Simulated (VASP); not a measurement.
Wanted: the native input for a VASP 6.6.1 run.

* Task: single point
* Functional: PBE
* Potentials or basis: VASP PAW PBE potentials, release 64 (Zr_sv, Pb_d, C)
* Cutoff: 600 eV
* k mesh: 4 × 4 × 2
* Occupations: gaussian, width 0.2 eV
* Spin: no spin polarisation
* Dipole correction: no
* Further INCAR settings: ALGO = Normal; EDIFF = 1e-06; NBANDS = 49

The structure of Zr2Pb3C3 lies in POSCAR:

```
Zr2Pb3C3
1.0
    4.6991482595      0.0000000000      0.0000000000
    0.0000000000      3.6187676459      0.0000000000
    0.0000000000      0.0000000000      8.6624670029
Zr Pb C
2 3 3
Direct
    0.0000000000      0.0000000000      0.1591775880
    0.0000000000      0.0000000000      0.8408224120
    0.5000000000      0.5000000000      0.2460560342
    0.5000000000      0.5000000000      0.7539439658
    0.0000000000      0.5000000000      0.5000000000
    0.0000000000      0.5000000000      0.0000000000
    0.5000000000      0.0000000000      0.5000000000
    0.5000000000      0.0000000000      0.0000000000
```

The cell was generated, and may not be a known phase.

These files were run (other wordings do the same):

INCAR

```
SYSTEM = Zr2Pb3C3
  PREC = Accurate
  ENCUT = 600
  EDIFF = 1E-6
  ISMEAR = 0
  SIGMA = 0.2
  LREAL = .False.
  LASPH = .True.
  NELM = 120
  ALGO = Normal
  ISIF = 2
  LWAVE = .False.
  LCHARG = .True.
  GGA = PE
  LELF = .True.
  LVHAR = .True.
  NBANDS = 49
  GGA_COMPAT = .False.
```

KPOINTS

```
regular mesh
0
Gamma
  4 4 2
  0 0 0
```

Potentials or basis: VASP PAW PBE potentials, release 64 (Zr_sv, Pb_d, C).

The run is started by

```bash
$ cat potpaw_PBE.64/Zr_sv/POTCAR potpaw_PBE.64/Pb_d/POTCAR potpaw_PBE.64/C/POTCAR > POTCAR
$ mpirun -np 1 vasp_std > vasp.out
```

Results of the run:

The pressure is -0.1 GPa, the largest force is 0.029 eV/Å and the band gap on the k mesh is zero (bands 39 and 40 overlap by 1.20 eV).

Caveat: the k points lie up to 0.43 Å⁻¹ apart, too coarse for converged energies and pressures of a metal; spin-orbit coupling is left out, which moves the levels of the heavy elements.

It took 6.7 min on 1 thread of Intel Xeon 8259CL, with other jobs on the host, peak memory 0.36 GiB.
